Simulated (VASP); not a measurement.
# Li4Nb4O11 (a cell with a defect) in VASP: single point with PBE

Aim: the single point of Li4Nb4O11 (a cell with a defect) with PBE.

Program: VASP 6.6.1. These are calculated values, not measurements. Logs are shortened: lines on timing, memory, paths and dates and some standing lists are left out, and cuts for length are marked.

### 1 The cell of the first run

The cell holds a defect, 19 atoms: a = 5.223 Å, b = 5.499 Å, c = 7.584 Å, α = 94.07°, β = 90.00°, γ = 90.00°.

### 2 Single point, PBE

Contents of INCAR:

```
SYSTEM = Li4Nb4O11
PREC = Accurate
ENCUT = 520
EDIFF = 1E-6
ISMEAR = 0
SIGMA = 0.05
LREAL = Auto
LASPH = .True.
NELM = 100
ALGO = Normal
ISIF = 2
LWAVE = .False.
LCHARG = .False.
GGA = PE
NELECT = 128.0
NBANDS = 80
```

Contents of KPOINTS:

```
regular mesh
0
Gamma
  4 4 4
  0 0 0
```

Contents of POSCAR:

```
Li4Nb4O11
1.0
    5.2231019317      0.0000000000      0.0000000000
    0.0000000000      3.0155593063     -4.5984613597
    0.0000000000      6.0311186126      4.5984613597
Li Nb O
4 4 11
Direct
    0.0000000000      0.5000000000      0.2500000000
    0.5000000000      0.0000000000      0.7500000000
    0.0000000000      0.5000000000      0.7500000000
    0.5000000000      0.0000000000      0.2500000000
    0.5000000000      0.5000000000      0.5000000000
    0.0000000000      0.0000000000      0.0000000000
    0.0000000000      0.0000000000      0.5000000000
    0.5000000000      0.5000000000      0.0000000000
    0.8803293659      0.0000000000      0.2500000000
    0.3803293659      0.5000000000      0.7500000000
    0.8098353170      0.6901646830      0.9401646830
    0.8098353170      0.3098353170      0.5598353170
    0.3098353170      0.8098353170      0.0598353170
    0.1196706341      0.0000000000      0.7500000000
    0.6196706341      0.5000000000      0.2500000000
    0.6901646830      0.8098353170      0.5598353170
    0.1901646830      0.3098353170      0.0598353170
    0.2405486683      0.6135556056      0.4401646830
    0.6901646830      0.1901646830      0.9401646830
```

Potentials or basis: VASP PAW PBE potentials, release 64 (Li_sv, Nb_sv, O).

The run is started by

```bash
cat potpaw_PBE.64/Li_sv/POTCAR potpaw_PBE.64/Nb_sv/POTCAR potpaw_PBE.64/O/POTCAR > POTCAR
mpirun -np 1 vasp_std > vasp.out
```

OUTCAR:

```text
SYSTEM = Li4Nb4O11
   PREC = Accurate
   ENCUT = 520
   EDIFF = 1E-6
   ISMEAR = 0
   LREAL = Auto
   LASPH = .True.
   NELM = 100
   ISIF = 2
   GGA = PE
   NELECT = 128.0

 ion  position               nearest neighbor table
   1  0.000  0.500  0.250-  18 1.98  15 1.99  17 1.99
   2  0.500  0.000  0.750-  14 1.99  16 1.99  19 1.99
   3  0.000  0.500  0.750-  10 1.99  11 1.99  12 1.99
   4  0.500  0.000  0.250-   9 1.99  13 1.99
   5  0.500  0.500  0.500-  18 1.57  12 2.00  16 2.00  10 2.00  15 2.00
   6  0.000  0.000  0.000-  13 2.00  19 2.00  17 2.00  11 2.00   9 2.00  14 2.00
   7  0.000  0.000  0.500-  16 2.00  12 2.00  14 2.00   9 2.00  18 2.48
   8  0.500  0.500  0.000-  11 2.00  17 2.00  13 2.00  19 2.00  10 2.00  15 2.00
   9  0.880  0.000  0.250-   4 1.99   6 2.00   7 2.00
  10  0.380  0.500  0.750-   3 1.99   5 2.00   8 2.00
  11  0.810  0.690  0.940-   3 1.99   8 2.00   6 2.00
  12  0.810  0.310  0.560-   3 1.99   5 2.00   7 2.00
  13  0.310  0.810  0.060-   4 1.99   6 2.00   8 2.00
  14  0.120  0.000  0.750-   2 1.99   6 2.00   7 2.00
  15  0.620  0.500  0.250-   1 1.99   5 2.00   8 2.00
  16  0.690  0.810  0.560-   2 1.99   7 2.00   5 2.00
  17  0.190  0.310  0.060-   1 1.99   8 2.00   6 2.00
  18  0.241  0.614  0.440-   5 1.57   1 1.98   7 2.48
  19  0.690  0.190  0.940-   2 1.99   6 2.00   8 2.00

  LATTYP: Found a simple monoclinic cell.
 ALAT       =     5.4990403532
 B/A-ratio  =     0.9498206225
 C/A-ratio  =     1.3791878824
 COS(beta)  =    -0.0709408676

  Lattice vectors:

 A1 = (   0.0000000000,   3.0155593063,  -4.5984613597)
 A2 = (  -5.2231019317,   0.0000000000,   0.0000000000)
 A3 = (   0.0000000000,   6.0311186126,   4.5984613597)

Analysis of symmetry for initial positions (statically):
=====================================================================
 Subroutine PRICEL returns:
 Original cell was already a primitive cell.

 Routine SETGRP: Setting up the symmetry group for a
 simple monoclinic supercell.

 Subroutine GETGRP returns: Found  1 space group operations
 (whereof  1 operations were pure point group operations)
 out of a pool of  4 trial point group operations.

The static configuration has the point symmetry C_1 .

Analysis of symmetry for dynamics (positions and initial velocities):
=====================================================================
 Subroutine PRICEL returns:
 Original cell was already a primitive cell.

 Routine SETGRP: Setting up the symmetry group for a
 simple monoclinic supercell.

 Subroutine GETGRP returns: Found  1 space group operations
 (whereof  1 operations were pure point group operations)
 out of a pool of  4 trial point group operations.

The dynamic configuration has the point symmetry C_1 .

 Subroutine INISYM returns: Found  1 space group operations
 (whereof  1 operations are pure point group operations),
 and found     1 'primitive' translations

----------------------------------------------------------------------------------------

                                     Primitive cell

  volume of cell :     217.2852

  direct lattice vectors                    reciprocal lattice vectors
     5.223101932  0.000000000  0.000000000     0.191457110  0.000000000  0.000000000
     0.000000000  3.015559306 -4.598461360     0.000000000  0.110537814 -0.144976029
     0.000000000  6.031118613  4.598461360     0.000000000  0.110537814  0.072488014

  length of vectors
     5.223101932  5.499040353  7.584209820     0.191457110  0.182309235  0.132185932

  position of ions in fractional coordinates (direct lattice)
     0.000000000  0.500000000  0.250000000
     0.500000000  1.000000000  0.750000000
     0.000000000  0.500000000  0.750000000
     0.500000000  1.000000000  0.250000000
     0.500000000  0.500000000  0.500000000
     0.000000000  0.000000000  0.000000000
[... 11 lines left out ...]
     0.240548668  0.613555606  0.440164683
     0.690164683  0.190164683  0.940164683

  ion indices of the primitive-cell ions
   primitive index   ion index
                 1           1
                 2           2
                 3           3
                 4           4
                 5           5
                 6           6
[... 11 lines left out ...]
                18          18
                19          19

----------------------------------------------------------------------------------------

 KPOINTS: regular mesh

Automatic generation of k-mesh.
 Grid dimensions read from file:
 generate k-points for:    4    4    4

 Generating k-lattice:

  Cartesian coordinates                     Fractional coordinates (reciprocal lattice)
     0.047864277  0.000000000  0.000000000     0.250000000  0.000000000  0.000000000
     0.000000000  0.027634453 -0.036244007     0.000000000  0.250000000 -0.000000000
     0.000000000  0.027634453  0.018122004     0.000000000 -0.000000000  0.250000000

  Length of vectors
     0.047864277  0.045577309  0.033046483

  Shift w.r.t. Gamma in fractional coordinates (k-lattice)
     0.000000000  0.000000000  0.000000000

 Subroutine IBZKPT returns following result:
 ===========================================

 Found     36 irreducible k-points:

 Following reciprocal coordinates:
            Coordinates               Weight
  0.000000  0.000000  0.000000      1.000000
  0.250000  0.000000  0.000000      2.000000
  0.500000  0.000000  0.000000      1.000000
  0.000000  0.250000  0.000000      2.000000
  0.250000  0.250000  0.000000      2.000000
  0.250000 -0.250000  0.000000      2.000000
[... 16 lines left out ...]
  0.000000 -0.250000  0.250000      2.000000
  0.250000 -0.250000  0.250000      2.000000
 [... further k-points ...]
   k-points           NKPTS =     36   k-points in BZ     NKDIM =     36   number of bands    NBANDS=     80
   number of dos      NEDOS =    301   number of ions     NIONS =     19
   total plane-waves  NPLWV =  94080
   dimension x,y,z NGX =    40 NGY =   42 NGZ =   56
   dimension x,y,z NGXF=    80 NGYF=   84 NGZF=  112
   ions per type =               4   4  11
   NGX,Y,Z   is equivalent  to a cutoff of  12.73, 12.70, 12.28 a.u.
   NGXF,Y,Z  is equivalent  to a cutoff of  25.46, 25.39, 24.55 a.u.
 SYSTEM =  Li4Nb4O11
   PREC   = accura    normal or accurate (medium, high low for compatibility)
   ISTART =      0    job   : 0-new  1-cont  2-samecut
   ICHARG =      2    charge: 1-file 2-atom 10-const
   ISPIN  =      1    spin polarized calculation?
   LNONCOLLINEAR =      F non collinear calculations
   LSORBIT =      F    spin-orbit coupling
   LASPH  =      T    aspherical Exc in radial PAW
   ENCUT  =  520.0 eV  38.22 Ry    6.18 a.u.   9.71 10.22 14.10*2*pi/ulx,y,z
   NELM   =    100;   NELMIN=  2; NELMDL= -5     # of ELM steps
   EDIFF  = 0.1E-05   stopping-criterion for ELM
   LREAL  =      T    real-space projection
   EDIFFG = 0.1E-04   stopping-criterion for IOM
   NSW    =      0    number of steps for IOM
   IBRION =     -1    ionic relax: 0-MD 1-quasi-New 2-CG
   NFREE  =      0    steps in history (QN), initial steepest desc. (CG)
   ISIF   =      2    stress and relaxation
   ISYM   =      2    0-nonsym 1-usesym 2-fastsym
   POTIM  = 0.5000    time-step for ionic-motion
   TEBEG  =    0.0;   TEEND  =   0.0 temperature during run
   PSTRESS=    0.0 pullay stress
   NELECT =     128.0000    total number of electrons
   NUPDOWN=      -1.0000    fix difference up-down
   EMIN   =  10.00;   EMAX   =-10.00  energy-range for DOS
   EFERMI =   0.00;   METHOD = LEGACY
   ISMEAR =     0;   SIGMA  =   0.05  broadening in eV -4-tet -1-fermi 0-gaus
   EFERMI_NEDOS =   21; number of points for ismear=-14 and -15
   IALGO  =     38    algorithm
   IMIX   =      4    mixing-type and parameters
     AMIX     =   0.40;   BMIX     =  1.00
     AMIX_MAG =   1.60;   BMIX_MAG =  1.00
  volume/ion in A,a.u.               =      11.44        77.17
  Fermi-wavevector in a.u.,A,eV,Ry     =   1.372360  2.593385 25.624837  1.883372
  Thomas-Fermi vector in A             =   2.497974
   LORBIT       =      0    0 simple, 1 ext, 2 COOP (PROOUT), +10 PAW based schemes
   GGA     = PE    functional components
   LHFCALC =     F    Hartree Fock is set to
   AEXX    =    0.0000 exact exchange contribution
   IVDW    =     0    specifies the selected vdW correction
   LEPSILON=     F    determine dielectric tensor
   LRPA    =     F    only Hartree local field effects (RPA)
 non-spin polarized calculation
 Gauss-broadening in eV      SIGMA  =   0.05
  energy-cutoff  :      520.00
  volume of cell :      217.29
 maximum number of plane-waves:      5888
 NGX is ok and might be reduce to    40

 number of electron     127.9999973 magnetization

 Free energy of the ion-electron system (eV)
  ---------------------------------------------------
  ext. energy  EPLUGINS =         0.00000000
  ---------------------------------------------------
  free energy    TOTEN  =      -156.78871745 eV

  energy without entropy =     -156.78871745  energy(sigma->0) =     -156.78871745

 E-fermi :   4.2430     XC(G=0): -10.2886

 val. band max:        3.9651655943   @ k =   0.2500   0.0000   0.5000
 cond. band min:       4.4837250297   @ k =   0.0000   0.0000   0.5000
 fundamental gap:      0.5185594354
 Fermi energy:         4.2429788117

 k-point     1 :       0.0000    0.0000    0.0000
  band No.  band energies     occupation
      1     -52.3670      2.00000
      2     -51.0460      2.00000
      3     -50.6609      2.00000
      4     -50.4762      2.00000
      5     -40.3077      2.00000
      6     -39.1230      2.00000
[... 68 lines left out ...]
     75       8.5400      0.00000
     76       8.8033      0.00000

 k-point     2 :       0.2500    0.0000    0.0000
  band No.  band energies     occupation
      1     -52.3670      2.00000
      2     -51.0460      2.00000
      3     -50.6608      2.00000
      4     -50.4763      2.00000
      5     -40.3077      2.00000
      6     -39.1230      2.00000
[... 1730 lines left out ...]
 k-point    24 :       0.2500   -0.2500    0.2500
  band No.  band energies     occupation
      1     -52.3670      2.00000
      2     -51.0460      2.00000
      3     -50.6608      2.00000
      4     -50.4763      2.00000
      5     -40.3077      2.00000
      6     -39.1230      2.00000
[... 68 lines left out ...]
     75       8.4748      0.00000
     76       8.8458      0.00000

 [... further k-points ...]

 [bands above 76 left out]

------------------------ aborting loop because EDIFF is reached ----------------------------------------

  FORCE on cell =-STRESS in cart. coord.  units (eV):
  Direction    XX          YY          ZZ          XY          YZ          ZX
  --------------------------------------------------------------------------------------
  -------------------------------------------------------------------------------------
  Total       -2.2752251    -21.6159477    -15.3496619     -0.6596431      0.3678175      9.5202464
  in kB      -16.7766321   -159.3876585   -113.1824846     -4.8639536      2.7121445     70.1986240
  external PRESSURE =     -96.4489251 kB  Pullay stress =       0.0000000 kB

 VOLUME and BASIS-vectors are now :
 -----------------------------------------------------------------------------
  energy-cutoff  :      520.00
  volume of cell :      217.29
      direct lattice vectors                 reciprocal lattice vectors
     5.223101932  0.000000000  0.000000000     0.191457110  0.000000000  0.000000000
     0.000000000  3.015559306 -4.598461360     0.000000000  0.110537814 -0.144976029
     0.000000000  6.031118613  4.598461360     0.000000000  0.110537814  0.072488014

 POSITION                                       TOTAL-FORCE (eV/Angst)
 -----------------------------------------------------------------------------------
      0.00000      3.01556     -1.14962        -0.346989     -0.661427     -0.446137
      2.61155      4.52334      3.44885         0.288465      0.691952      0.569878
      0.00000      6.03112      1.14962        -0.011894      0.470564      0.340757
      2.61155      1.50778      1.14962         0.651865     -1.311129     -0.485582
      2.61155      4.52334      0.00000        12.144909      2.519746      3.969496
      0.00000      0.00000      0.00000        -0.283906     -0.272677     -0.188478
[... 11 lines left out ...]
      1.25641      4.50490     -0.79733       -13.870620      0.196506     -7.848452
      3.60480      6.24370      3.44885         0.319830     -0.020500      0.227494
 -----------------------------------------------------------------------------------
    total drift:                               -0.002565      0.004088     -0.006182

  FREE ENERGIE OF THE ION-ELECTRON SYSTEM (eV)
  ---------------------------------------------------
  free  energy   TOTEN  =      -156.7887174473 eV

  energy  without entropy=     -156.7887174473  energy(sigma->0) =     -156.78871745
```

Run time: 20 min. Hardware: 1 thread of Intel Xeon (Emerald Rapids), shared host; peak memory 0.53 GiB.

Results:

```
Free energy   : -156.7887 eV
Largest force : 15.938 eV/Å
```

Forces on the atoms (eV/Å):
```
Li   -0.347  -0.661  -0.446
Li    0.288   0.692   0.570
Li   -0.012   0.471   0.341
Li    0.652  -1.311  -0.486
Nb   12.145   2.520   3.969
Nb   -0.284  -0.273  -0.188
Nb   -5.884   1.721   1.287
Nb    0.329  -0.186  -0.030
O     1.211   2.021   1.647
O     0.008  -1.117  -0.026
O     0.064   0.240  -0.287
O     3.242  -2.598   2.847
O    -0.154   0.434   0.015
O     0.388  -2.641  -1.875
O     0.280   0.209   1.153
O     1.689   0.264  -1.320
O    -0.065   0.039   0.450
O   -13.871   0.197  -7.848
O     0.320  -0.021   0.227
```

Caveat: the cell carries a net charge on a neutralising background, which shifts energy and pressure; the cell differs from its parent crystal (atoms taken out, atom 18 moved -0.125 of the way to it and +0.350 Å across, host rigid); the cell is charged against a uniform background, so pressure and absolute levels hang on convention; the cutoff is under 1.25 times the usual one of these potentials, so pressure, stress and relaxed cells hold a basis-set (Pulay) error.
